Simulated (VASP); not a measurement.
Write the native input for VASP 6.6.1 that does the following.

```
Task                   : single point
Functional             : LDA
Potentials or basis    : VASP PAW LDA potentials, release 64 (C, Si)
Cutoff                 : 520 eV
k mesh                 : 4 × 3 × 1
Occupations            : gaussian, width 0.1 eV
Spin                   : no spin polarisation
Dipole correction      : yes
Further INCAR settings : LREAL = Auto; ALGO = Normal; EDIFF = 1e-06; NBANDS = 58
```

The structure of SiC20 lies in POSCAR:

```
SiC20
1.0
    8.4678362259      0.0000000000      0.0000000000
   -2.1169590565      8.6125407578      0.0000000000
    0.0000000000      0.0000000000     20.2388522190
C Si
20 1
Direct
    0.0782985465      0.9798608525      0.1976396664
    0.5782985464      0.9798608525      0.1976396664
    0.4116318798      0.9798608525      0.1976396664
    0.9116318798      0.9798608525      0.1976396664
    0.3232637596      0.9597217051      0.2574185988
    0.8232637596      0.9597217051      0.2574185988
    0.1565970930      0.9597217051      0.2574185988
    0.6565970930      0.9597217051      0.2574185988
    0.0672158667      0.9395274142      0.3171015104
    0.5672158667      0.9395274142      0.3171015104
    0.4025481500      0.9395274607      0.3171013842
    0.9025481500      0.9395274607      0.3171013842
    0.3115631202      0.9192172007      0.3770359519
    0.8115631202      0.9192172007      0.3770359519
    0.1480469498      0.9192171170      0.3770361882
    0.6480469498      0.9192171170      0.3770361882
    0.0480834488      0.9006588100      0.4317859592
    0.5480834488      0.9006588100      0.4317859592
    0.4022483205      0.9006591698      0.4317856780
    0.9022483205      0.9006591698      0.4317856780
    0.2980834488      1.1506588100      0.4292799726
```

The input as run:

INCAR

```
  ALGO = Normal
  DIPOL = 0.5 0.5 0.322
  EDIFF = 1E-6
  ENCUT = 520
  GGA = CA
  IDIPOL = 3
  ISIF = 2
  ISMEAR = 0
  LASPH = T
  LCHARG = F
  LDIPOL = T
  LREAL = Auto
  LWAVE = F
  NBANDS = 58
  NELM = 80
  PREC = Accurate
  SIGMA = 0.1
```

KPOINTS

```
k-points
0
Gamma
  4 3 1
```

Potentials or basis: VASP PAW LDA potentials, release 64 (C, Si).

The run is started by

```bash
$ cat potpaw_LDA.64/C/POTCAR potpaw_LDA.64/Si/POTCAR > POTCAR
$ mpirun -np 1 vasp_std > vasp.out
```

It gave:

```
Largest force          : 6.879 eV/Å
Band gap on the k mesh : 0.06 eV (least direct gap 0.31 eV)
```

Run time: 44 min on 1 thread of Intel Xeon 8481C, with other jobs on the host, peak memory 1 GiB.
